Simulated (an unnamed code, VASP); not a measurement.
# Two plane-wave programs on Mg3Zr

```
Mg Zr
1.0
    -0.00336    3.44972    3.45570
     3.45906   -0.00695    3.45929
     3.45887    3.45312   -0.00676
Mg Zr
3 1
Direct
  0.00429 0.00334 0.99481
  0.25443 0.25517 0.24135
  0.75412 0.75690 0.74412
  0.50557 0.50444 0.49404
```

Alike in both runs: task single point; functional LDA; k mesh 5 × 5 × 5; occupations gaussian, width 0.05 eV; no spin polarisation.

|  | VASP | unnamed code |
| --- | --- | --- |
| version | VASP 6.6.1 | unnamed code |
| potentials or method | VASP PAW LDA potentials, release 64 (Mg, Zr_sv) | plane waves, PAW |
| plane-wave cutoff (eV) | 520 | 420 |
| valence electrons in the cell | 18 | 42 |

VASP gave:

| Property | Result |
| --- | --- |
| pressure (GPa) | -0.9 |
| traceless stress, the component that is largest in VASP (GPa) | 0.11 |
| rms of the force components (eV/Å) | 0.030 |

Problem. What did the unnamed code give for the same quantities?

Solution. Pressure (GPa): -0.5; traceless stress, the component that is largest in VASP (GPa): 0.11; rms of the force components (eV/Å): 0.030.

LDA's correlation is that of Perdew and Zunger in VASP and of Perdew and Wang (1992) in the unnamed code. Atom by atom the forces differ by 0.000 eV/Å (rms over components). VASP's potentials hold 18 valence electrons a cell and the unnamed code's 42, so a difference there can come from the potentials and not from the codes.
